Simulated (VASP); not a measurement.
# Na3YbGeSe (P4/mmm) in VASP: single point with PBE

Aim: the single point of Na3YbGeSe with PBE.

Program: VASP 6.6.1. These are calculated values, not measurements. Logs are shortened: lines on timing, memory, paths and dates and some standing lists are left out, and cuts for length are marked.

## 1. The cell of the first run

The structure is tetragonal, space group P4/mmm (No. 123). Conventional cell: a = 4.088 Å, b = 4.088 Å, c = 11.178 Å, α = 90.00°, β = 90.00°, γ = 90.00°. Na (site symmetry 4mm) has 1 Na at 2.72 Å and 1 Ge at 2.87 Å within 3.6 Å. Within 3.6 Å of Na (site symmetry 4/mmm) lie 2 Na at 2.72 Å and 4 Se at 2.89 Å. Yb (site symmetry 4/mmm) has 4 Ge at 2.89 Å within 3.8 Å. Ge (site symmetry 4/mmm) has 2 Na at 2.87 Å and 4 Yb at 2.89 Å within 3.8 Å. Se (site symmetry 4/mmm) has 4 Na at 2.89 Å within 3.8 Å.

## 2. Single point, PBE, collinear spin, ferromagnetic start

INCAR reads:

```
PREC     = Accurate       # precision mode
ENCUT    = 520            # plane-wave cutoff, eV
EDIFF    = 1E-6           # SCF threshold, eV
ISMEAR   = 0              # smearing method
SIGMA    = 0.15           # smearing width, eV
LREAL    = F              # projectors in reciprocal space
LASPH    = T              # aspherical terms in the spheres
NELM     = 150            # most SCF steps
ALGO     = Normal         # electronic algorithm
ISIF     = 2              # what is computed and relaxed
LWAVE    = F              # write WAVECAR
LCHARG   = F              # write CHGCAR
ISPIN    = 2              # spin polarisation
MAGMOM   = 0 0 0 1 0 0    # initial moments
LORBIT   = 11             # projections on sites
LMAXMIX  = 6              # l up to which the mixer works
GGA      = PE             # functional
NBANDS   = 46             # bands
```

KPOINTS reads:

```
Automatic mesh
0
Gamma
  3 3 2
```

POSCAR reads:

```
Na3YbGeSe
1.0
    4.0884094041      0.0000000000      0.0000000000
    0.0000000000      4.0884094041      0.0000000000
    0.0000000000      0.0000000000     11.1781823626
Na Yb Ge Se
3 1 1 1
Direct
    0.5000000000      0.5000000000      0.7569401062
    0.5000000000      0.5000000000      0.2430598938
    0.5000000000      0.5000000000      0.0000000000
    0.0000000000      0.0000000000      0.5000000000
    0.5000000000      0.5000000000      0.5000000000
    0.0000000000      0.0000000000      0.0000000000
```

Potentials or basis: VASP PAW PBE potentials, release 64 (Na_pv, Yb, Ge_d, Se).

Started as:

```bash
> cat potpaw_PBE.64/Na_pv/POTCAR potpaw_PBE.64/Yb/POTCAR potpaw_PBE.64/Ge_d/POTCAR potpaw_PBE.64/Se/POTCAR > POTCAR
> mpirun -np 1 vasp_std > vasp.out
```

OUTCAR:

```text
PREC = Accurate
   ENCUT = 520
   EDIFF = 1E-6
   ISMEAR = 0
   LREAL = F
   LASPH = T
   NELM = 150
   ISIF = 2
   ISPIN = 2
   LORBIT = 11
   GGA = PE

 ion  position               nearest neighbor table
   1  0.500  0.500  0.757-   3 2.72
   2  0.500  0.500  0.243-   3 2.72
   3  0.500  0.500  0.000-   1 2.72   2 2.72
   4  0.000  0.000  0.500-   5 2.89   5 2.89   5 2.89   5 2.89
   5  0.500  0.500  0.500-   4 2.89   4 2.89   4 2.89   4 2.89
   6  0.000  0.000  0.000-

  LATTYP: Found a simple tetragonal cell.
 ALAT       =     4.0884094041
 C/A-ratio  =     2.7341152164

  Lattice vectors:

 A1 = (   4.0884094041,   0.0000000000,   0.0000000000)
 A2 = (   0.0000000000,   4.0884094041,   0.0000000000)
 A3 = (   0.0000000000,   0.0000000000,  11.1781823626)

Analysis of symmetry for initial positions (statically):
=====================================================================
 Subroutine PRICEL returns:
 Original cell was already a primitive cell.

 Routine SETGRP: Setting up the symmetry group for a
 simple tetragonal supercell.

 Subroutine GETGRP returns: Found 16 space group operations
 (whereof 16 operations were pure point group operations)
 out of a pool of 16 trial point group operations.

The static configuration has the point symmetry D_4h.

Analysis of symmetry for dynamics (positions and initial velocities):
=====================================================================
 Subroutine PRICEL returns:
 Original cell was already a primitive cell.

 Routine SETGRP: Setting up the symmetry group for a
 simple tetragonal supercell.

 Subroutine GETGRP returns: Found 16 space group operations
 (whereof 16 operations were pure point group operations)
 out of a pool of 16 trial point group operations.

The dynamic configuration has the point symmetry D_4h.

Analysis of structural, dynamic, and magnetic symmetry:
=====================================================================
 Subroutine PRICEL returns:
 Original cell was already a primitive cell.

 Routine SETGRP: Setting up the symmetry group for a
 simple tetragonal supercell.

 Subroutine GETGRP returns: Found 16 space group operations
 (whereof 16 operations were pure point group operations)
[... 122 lines left out ...]
 spin polarized calculation
 Gauss-broadening in eV      SIGMA  =   0.15
  energy-cutoff  :      520.00
  volume of cell :      186.84
 maximum number of plane-waves:      5048
 NGX is ok and might be reduce to    30
   NGX = 15   NGY = 15   NGZ = 41

 number of electron      64.9999958 magnetization       0.2122595

 Free energy of the ion-electron system (eV)
  ---------------------------------------------------
  ext. energy  EPLUGINS =         0.00000000
  ---------------------------------------------------
  free energy    TOTEN  =       -17.65709863 eV

  energy without entropy =      -17.59480528  energy(sigma->0) =      -17.62595196

 E-fermi :   1.0973     XC(G=0):  -7.7875

 val. band max:        1.0796305282   @ k =   0.3333   0.0000   0.0000
 cond. band min:       1.1860357142   @ k =   0.3333   0.0000   0.5000
 fundamental gap:      0.1064051860
 Fermi energy:         1.0972782595

 spin component 1

 k-point     1 :       0.0000    0.0000    0.0000
  band No.  band energies     occupation
      1     -50.4697      1.00000
      2     -24.0171      1.00000
      3     -24.0080      1.00000
      4     -23.9931      1.00000
      5     -23.9931      1.00000
      6     -23.9930      1.00000
[... 271 lines left out ...]
     43       6.8230      0.00000
     44       6.9648      0.00000
 Fermi energy:         1.0972782595

 spin component 2

 k-point     1 :       0.0000    0.0000    0.0000
  band No.  band energies     occupation
      1     -50.4228      1.00000
      2     -24.0173      1.00000
      3     -24.0083      1.00000
      4     -23.9934      1.00000
      5     -23.9934      1.00000
      6     -23.9933      1.00000
[... 271 lines left out ...]
     43       6.8247      0.00000
     44       6.9645      0.00000
 [bands above 44 left out]

------------------------ aborting loop because EDIFF is reached ----------------------------------------

  FORCE on cell =-STRESS in cart. coord.  units (eV):
  Direction    XX          YY          ZZ          XY          YZ          ZX
  --------------------------------------------------------------------------------------
  -------------------------------------------------------------------------------------
  Total        0.2817570      0.2817570      0.7973738      0.0000000     -0.0000000     -0.0000000
  in kB        2.4160468      2.4160468      6.8374257      0.0000000     -0.0000000     -0.0000000
  external PRESSURE =       3.8898398 kB  Pullay stress =       0.0000000 kB

 VOLUME and BASIS-vectors are now :
 -----------------------------------------------------------------------------
  energy-cutoff  :      520.00
  volume of cell :      186.84
      direct lattice vectors                 reciprocal lattice vectors
     4.088409404  0.000000000  0.000000000     0.244593900  0.000000000  0.000000000
     0.000000000  4.088409404  0.000000000     0.000000000  0.244593900  0.000000000
     0.000000000  0.000000000 11.178182363     0.000000000  0.000000000  0.089459983

 POSITION                                       TOTAL-FORCE (eV/Angst)
 -----------------------------------------------------------------------------------
      2.04420      2.04420      8.46121         0.000000     -0.000000     -0.008516
      2.04420      2.04420      2.71697        -0.000000     -0.000000      0.008516
      2.04420      2.04420      0.00000         0.000000      0.000000     -0.000000
      0.00000      0.00000      5.58909         0.000000      0.000000     -0.000000
      2.04420      2.04420      5.58909         0.000000      0.000000     -0.000000
      0.00000      0.00000      0.00000         0.000000      0.000000     -0.000000
 -----------------------------------------------------------------------------------
    total drift:                                0.000000      0.000000      0.000000

  FREE ENERGIE OF THE ION-ELECTRON SYSTEM (eV)
  ---------------------------------------------------
  free  energy   TOTEN  =       -17.6570986323 eV

  energy  without entropy=      -17.5948052845  energy(sigma->0) =      -17.62595196

 total charge

# of ion       s       p       d       f       tot
--------------------------------------------------
    1        0.071   5.965   0.000   0.000   6.037
    2        0.071   5.965   0.000   0.000   6.037
    3        0.077   5.991   0.000   0.000   6.068
    4        2.160   6.040   0.340  13.566  22.107
    5        1.175   1.223   9.962   0.000  12.360
    6        1.447   2.355   0.002   0.000   3.804
--------------------------------------------------
tot          5.003  27.539  10.304  13.566  56.412

 magnetization (x)

# of ion       s       p       d       f       tot
--------------------------------------------------
    1       -0.000  -0.000   0.000   0.000  -0.000
    2       -0.000  -0.000   0.000   0.000  -0.000
    3        0.000  -0.000   0.000   0.000  -0.000
    4       -0.000   0.001   0.029   0.089   0.119
    5        0.001   0.050   0.000   0.000   0.051
    6       -0.000  -0.000  -0.000   0.000  -0.000
--------------------------------------------------
tot         -0.000   0.050   0.030   0.089   0.168
```

OSZICAR:

```text
N       E                     dE             d eps       ncg     rms          rms(c)
DAV:   1     0.639532881466E+03    0.63953E+03   -0.28003E+04  1746   0.668E+03
DAV:   2     0.103773257019E+03   -0.53576E+03   -0.50241E+03  1584   0.127E+03
[... 20 lines left out ...]
DAV:  23    -0.176570478815E+02   -0.94748E-05   -0.29388E-05  1608   0.553E-02    0.887E-02
DAV:  24    -0.176570823495E+02   -0.34468E-04   -0.15357E-05  1656   0.843E-02    0.845E-02
DAV:  25    -0.176570955258E+02   -0.13176E-04   -0.38024E-05  1796   0.150E-01    0.505E-02
DAV:  26    -0.176570976801E+02   -0.21544E-05   -0.20482E-05  1856   0.884E-02    0.344E-02
DAV:  27    -0.176570987362E+02   -0.10561E-05   -0.93364E-06  1562   0.762E-02    0.399E-02
DAV:  28    -0.176570986323E+02    0.10387E-06   -0.13118E-06  1018   0.273E-02
   1 F= -.17657099E+02 E0= -.17625952E+02  d E =-.622933E-01  mag=     0.2154
```

It took 1.9 min on 1 thread of Intel Xeon 6975P-C (Granite Rapids), shared host; peak memory 0.39 GiB.

What came out:

```yaml
Free_energy: -17.6571 eV
Pressure: 0.4 GPa
Largest_force: 0.009 eV/Å
Net_moment: 0.21 μB per cell
Site_moments: Na -0.00; Yb +0.12; Ge +0.05; Se -0.00 μB
Valence_electrons_inside_the_program's_atomic_spheres: Na 6.04, 6.07; Yb 22.11; Ge 12.36; Se 3.80
```

Forces on the atoms (eV/Å):
```
Na   0.000  0.000 -0.009
Na   0.000  0.000  0.009
Na   0.000  0.000  0.000
Yb   0.000  0.000  0.000
Ge   0.000  0.000  0.000
Se   0.000  0.000  0.000
```

Stress tensor (GPa, compression positive):
```
0.24 0.00 0.00
0.00 0.24 0.00
0.00 0.00 0.68
```

Caveat: the k points lie up to 0.51 Å⁻¹ apart; spin-orbit coupling is left out, which moves the levels of the heavy elements; without U or exact exchange the f levels are misplaced, which can close gaps and shift moments and volumes. The state reached can hang on the start; a lower one may exist.
